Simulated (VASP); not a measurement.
Write the native input for VASP 6.6.1 that does the following.

| Quantity | Value |
| --- | --- |
| Task | single point |
| Functional | PBE |
| Dispersion | D3(BJ) |
| Potentials or basis | VASP PAW PBE potentials, release 64 (In_d, Sb) |
| Cutoff | 400 eV |
| k mesh | 6 × 6 × 1 |
| Occupations | gaussian, width 0.05 eV |
| Spin | no spin polarisation |
| Dipole correction | yes |
| Further INCAR settings | ALGO = Normal; EDIFF = 1e-06; NBANDS = 26; NELMDL = -8 |

The structure of InSb lies in POSCAR:

```
InSb
1.0
    4.6453220953      0.0000000000      0.0000000000
   -2.3226610477      4.0229669433      0.0000000000
    0.0000000000      0.0000000000     19.0491157136
In Sb
2 2
Direct
    0.3333333333      0.6666666667      0.2866154294
    0.7777777778      0.7777777778      0.4686313325
    0.6666666667      0.3333333333      0.2362314381
    0.4444444444      1.1111111111      0.4031921784
```

This cell differs from its parent crystal: layers slid over each other, then relaxed in part.

One way to write it, as run:

INCAR

```
  PREC = Accurate
  ENCUT = 400
  EDIFF = 1E-6
  ISMEAR = 0
  SIGMA = 0.05
  LREAL = False
  LASPH = True
  NELM = 120
  ALGO = Normal
  ISIF = 2
  LWAVE = False
  LCHARG = False
  LDIPOL = True
  IDIPOL = 3
  DIPOL = 0.5 0.5 0.349
  GGA = PE
  IVDW = 12
  NBANDS = 26
  GGA_COMPAT = False
  NELMDL = -8
```

KPOINTS

```
Automatic mesh
0
Gamma
  6 6 1
```

Potentials or basis: VASP PAW PBE potentials, release 64 (In_d, Sb).

Run with:

```sh
$ cat potpaw_PBE.64/In_d/POTCAR potpaw_PBE.64/Sb/POTCAR > POTCAR
$ mpirun -np 1 vasp_std > vasp.out
```

It gave:

The largest force is 0.413 eV/Å and the band gap on the k mesh is zero (bands 18 and 19 overlap by 0.11 eV). The dispersion energy per atom is -0.235 eV.

Caveat: the cell differs from its parent crystal (layers slid over each other, then relaxed in part); spin-orbit coupling is left out, which moves the levels of the heavy elements.

Wall time 4.9 min on 1 thread of Intel Xeon 8481C, on a shared host, peak memory 0.4 GiB.
